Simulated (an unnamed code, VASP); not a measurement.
# TaBe: VASP beside the unnamed code

```xyz
4
Lattice="0.0000 3.0667 3.0667 3.0667 0.0000 3.0667 3.0667 3.0667 0.0000" Properties=species:S:1:pos:R:3 pbc="T T T"
Ta    0.0000    0.0000    0.0000
Ta    1.5334    1.5334    1.5334
Be    3.0667    3.0667    3.0667
Be    4.6001    4.6001    4.6001
```

Alike in both runs: functional PBE; k mesh 14 × 14 × 14; occupations gaussian, width 0.1 eV; no spin polarisation.

The unnamed code relaxed the structure, and its values are those at the end. VASP's run is a single point on that final structure, the one shown.

|  | VASP | unnamed code |
| --- | --- | --- |
| version | VASP 6.6.1 | unnamed code |
| potentials or method | VASP PAW PBE potentials, release 64 (Ta_pv, Be) | scalar-relativistic, plane waves, PAW |
| plane-wave cutoff (eV) | 520 | 420 |
| valence electrons in the cell | 26 | 30 |

|  | VASP | unnamed code | unnamed code less VASP |
| --- | --- | --- | --- |
| gap on the k mesh at the Fermi level (eV) | none | none | - |
| pressure (GPa) | 0.1 | 0.0 | -0.14 |

A gap of «none» marks a metal or a gap that the smearing closes. VASP's potentials hold 26 valence electrons a cell and the unnamed code's 30, so a difference there can come from the potentials and not from the codes.

Neither program's run includes spin-orbit coupling.

Cost of the runs:

- unnamed code: 23 s of wall time on 1 thread of an Arm Neoverse V2, started by `dft run input.yaml --threads 1 --pin off --max-ram 2560MiB --backend cpu --events-out ev --progress --plain --runs-dir out`.

Each time is that of a single run on a shared host, so it is rough. The unnamed code's time covers its whole relaxation, of 4 steps. The unnamed code was a development build.
